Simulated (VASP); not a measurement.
InSb:

```xyz
2
Lattice="0.0000 3.2400 3.2400 3.2400 0.0000 3.2400 3.2400 3.2400 0.0000" Properties=species:S:1:pos:R:3 pbc="T T T"
In    0.0000    0.0000    0.0000
Sb    1.6459    1.6459    1.6459
```

| Property | Result |
| --- | --- |
| Program | VASP 6.6.1 |
| Task | relaxation of the atoms |
| Functional | HSE06 |
| Potentials or basis | VASP PAW PBE potentials, release 64 (In_d, Sb) |
| Cutoff | 450 eV |
| k mesh | 2 × 2 × 2 |
| Occupations | fermi-dirac, width 0.1 eV |
| Spin | no spin polarisation |

At the start: pressure 4.4 GPa; volume 34.01 Å³/atom.

Question: How do energy, volume and symmetry change on relaxing?

Answer: Over 3 steps the energy falls by 3.6 meV/atom; space group F-43m (No. 216, to 0.05 Å).

The path:
```
step  energy change (eV)  largest force (eV/Å)  pressure (GPa)
   1              0.0000                0.3123            4.35
   2             -0.0064                0.1092            4.29
   3             -0.0072                0.0002            4.29
```

Final structure:
```
In Sb
1.0
     0.00000    3.24000    3.24000
     3.24000    0.00000    3.24000
     3.24000    3.24000    0.00000
In Sb
1 1
Direct
  0.00200 0.00200 0.00200
  0.25200 0.25200 0.25200
```

Caveat: the k points lie up to 0.84 Å⁻¹ apart; the PAW data sets were made with another functional, which shifts forces and pressure a little.

Cost: the HSE06 relaxation behind this (2 atoms in its input) took 1.8 min (wall time) on one MPI rank of AMD EPYC 9R45 (Zen 5). Launch command: `mpirun -np 1 vasp_std > vasp.out`. The host was shared, so the time is rough.
